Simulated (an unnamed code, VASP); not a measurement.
This is a calculation of CuO for the unnamed code.

input.yaml

```yaml
crystal:
  lattice:
    - [1.990968, -2.15355, 0.0]
    - [1.990968, 2.15355, 0.0]
    - [0.0, 0.0, 5.155928]
  atoms:
    - { symbol: Cu, position: [0.5, 0.0, 0.0] }
    - { symbol: Cu, position: [0.0, 0.5, 0.5] }
    - { symbol: O, position: [0.5, 0.5, 0.25] }
    - { symbol: O, position: [0.5, 0.5, 0.75] }
hamiltonian:
  xc: pbesol
  pseudopotentials: { kind: paw }
kpoints:
  mp_grid: { grid: [9, 9, 5] }
scf:
  occupations: { method: fermi_dirac, width: 0.05 }
output:
  forces: true
  stress: true
  eigenvalues: true
```

Potentials or basis: unnamed-code PAW.

The run is started by

```console
$ dft run input.yaml --threads 1 --pin off --max-ram 3584MiB --backend cpu --events-out ev --progress --plain --runs-dir out
```

Translate it to VASP 6.6.1. Potentials there: VASP PAW PBE potentials, release 64 (Cu_sv_GW, O).

As run (the cutoff follows the program's own potentials):

File INCAR:

```
SYSTEM = CuO
PREC = Accurate
ENCUT = 820
EDIFF = 1E-6
ISMEAR = -1
SIGMA = 0.05
LREAL = .False.
LASPH = .True.
NELM = 120
ALGO = Normal
ISIF = 2
LWAVE = .False.
LCHARG = .False.
GGA = PS
NBANDS = 33
GGA_COMPAT = .False.
```

Contents of KPOINTS:

```
regular mesh
0
Gamma
  9 9 5
  0 0 0
```

The input POSCAR:

```
CuO
1.0
    1.9909680000     -2.1535500000      0.0000000000
    1.9909680000      2.1535500000      0.0000000000
    0.0000000000      0.0000000000      5.1559280000
Cu O
2 2
Direct
    0.5000000000      0.0000000000      0.0000000000
    0.0000000000      0.5000000000      0.5000000000
    0.5000000000      0.5000000000      0.2500000000
    0.5000000000      0.5000000000      0.7500000000
```

Potentials or basis: VASP PAW PBE potentials, release 64 (Cu_sv_GW, O).

Launch:

```bash
$ cat potpaw_PBE.64/Cu_sv_GW/POTCAR potpaw_PBE.64/O/POTCAR > POTCAR
$ mpirun -np 1 vasp_std > vasp.out
```

Both were run:

|  | VASP | unnamed code | unnamed code less VASP |
| --- | --- | --- | --- |
| gap on the k mesh at the Fermi level (eV) | none | none | - |
| pressure (GPa) | -6.8 | -6.0 | +0.79 |
| traceless stress, the component that is largest in VASP (GPa) | 1.58 | 1.61 | +0.034 |

VASP's potentials were made for PBE, not for PBEsol. A gap of «none» marks a metal or a gap that the smearing closes. With one functional, cell and mesh, what is left measures potentials, basis and numerics.

Time and hardware:

|  | unnamed code | VASP |
| --- | --- | --- |
| wall time | 2 s | not given |
| run on | 2 threads | 1 core |
| processor | AMD EPYC 7R13 (Zen 3) | Intel Xeon Platinum 8259CL (Skylake/Cascade Lake) |
| launch command | `dft run input.yaml --threads 2 --pin off --max-ram 5632MiB --backend cpu --events-out ev --progress --plain --runs-dir out` | `mpirun -np 1 vasp_std > vasp.out` |

Each time is that of a single run on a host shared with other jobs, which can slow it. A time includes anything else that the run computed. The unnamed code was a development build.
